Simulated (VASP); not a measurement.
TaN: single point with PBE

Crystal: TaN.

```xyz
4
Lattice="3.0337 0.0000 0.0000 -1.5169 2.6273 0.0000 0.0000 0.0000 6.5603" Properties=species:S:1:pos:R:3 pbc="T T T"
Ta    0.0000    1.7515    0.2000
Ta    1.5169    0.8758    3.4802
N     0.0000    1.7515    2.3257
N     1.5169    0.8758    5.6059
```

This cell differs from its parent crystal: strain +e along x and -e along y +0.0000, strain +e along z and -e/2 along x and y +0.0750.

```json
{"Program": "VASP 6.6.1", "Task": "single point", "Functional": "PBE", "Potentials or basis": "VASP PAW PBE potentials, release 64 (Ta_pv, N)", "Cutoff": "520 eV", "k mesh": "15 × 15 × 8", "Occupations": "gaussian, width 0.15 eV", "Spin": "no spin polarisation", "Dipole correction": "no", "Further INCAR settings": "ALGO = Normal; EDIFF = 1e-06; NBANDS = 24"}
```

* Pressure: -1.8 GPa
* Largest force: 1.450 eV/Å
* Band gap on the k mesh: zero (filled and empty bands touch)

Forces on the atoms (eV/Å):
```
Ta   0.000  0.000  1.450
Ta   0.000  0.000  1.450
N    0.000  0.000 -1.450
N    0.000  0.000 -1.450
```

Stress tensor (GPa, compression positive):
```
 11.19   0.00   0.00
  0.00  11.19   0.00
  0.00   0.00 -27.68
```

Levels at points of the mesh, in eV from the Fermi level:
| k point | band 14 | band 15 | band 16 | band 17 | band 18 | band 19 |
| --- | --- | --- | --- | --- | --- | --- |
| (0.00, 0.00, 0.00) | -3.81 | -0.95 | -0.30 | 0.77 | 0.77 | 2.25 |
| (0.00, 0.00, 0.50) | -4.12 | -0.10 | -0.10 | 1.34 | 1.34 | 1.34 |

Wall time 52 s on 1 thread of Intel(R) Xeon(R) 6975P-C (Granite Rapids), with other jobs on the host, peak memory 0.28 GiB.

Caveat: the cell differs from its parent crystal (strain +e along x and -e along y +0.0000, strain +e along z and -e/2 along x and y +0.0750); the stress differs along the axes, from -28 to 11 GPa; spin-orbit coupling is left out, which moves the levels of the heavy elements; forces of over 1 eV/Å act on the atoms, so gaps and moduli don't describe the material at rest.
